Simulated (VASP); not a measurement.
The system is Hg2O.

```xyz
3
Lattice="3.8910 0.0000 0.0000 -1.9455 3.3697 0.0000 0.0000 0.0000 5.9524" Properties=species:S:1:pos:R:3 pbc="T T T"
Hg    1.9455    1.1232    0.0000
Hg    0.0000    0.0000    2.9762
O     0.0000    2.2464    2.9762
```

The cell was generated, and may not be a known phase.

```yaml
Program: VASP 6.6.1
Task: relaxation of cell and atoms
Functional: PBE
Potentials_or_basis: VASP PAW PBE potentials, release 64 (Hg, O)
Cutoff: 600 eV
k_mesh: 4 × 4 × 3
Occupations: gaussian, width 0.15 eV
Spin: no spin polarisation
```

At the start: pressure -2.8 GPa; volume 26.01 Å³/atom.

Problem. How do energy, volume and symmetry change on relaxing?

Solution. Over 3 steps the energy falls by 18.3 meV/atom and the volume is 24.51 Å³/atom (-5.8 %); space group P-6m2 (No. 187, to 0.1 Å) before and after.

The path:
| step | energy change (eV) | largest force (eV/Å) | pressure (GPa) | volume (Å³) |
| --- | --- | --- | --- | --- |
| 1 | 0.0000 | 0.0000 | -2.84 | 78.04 |
| 2 | -0.0536 | 0.0000 | 0.39 | 72.93 |
| 3 | -0.0548 | 0.0000 | -0.08 | 73.53 |

Final structure:
```
Hg O
1.0
     3.78638    0.00000    0.00000
    -1.89319    3.27910    0.00000
     0.00000    0.00000    5.92241
Hg O
2 1
Direct
  0.66667 0.33333 0.00000
  0.00000 0.00000 0.50000
  0.33333 0.66667 0.50000
```

Caveat: the k points lie up to 0.48 Å⁻¹ apart in the final cell.

Timing: the PBE cell relaxation behind this (3 atoms in its input) needed 44 s of wall time on one MPI rank of Intel Xeon (Emerald Rapids). Command: `mpirun -np 1 vasp_std > vasp.out`. The host was shared with other jobs, which can slow a run.
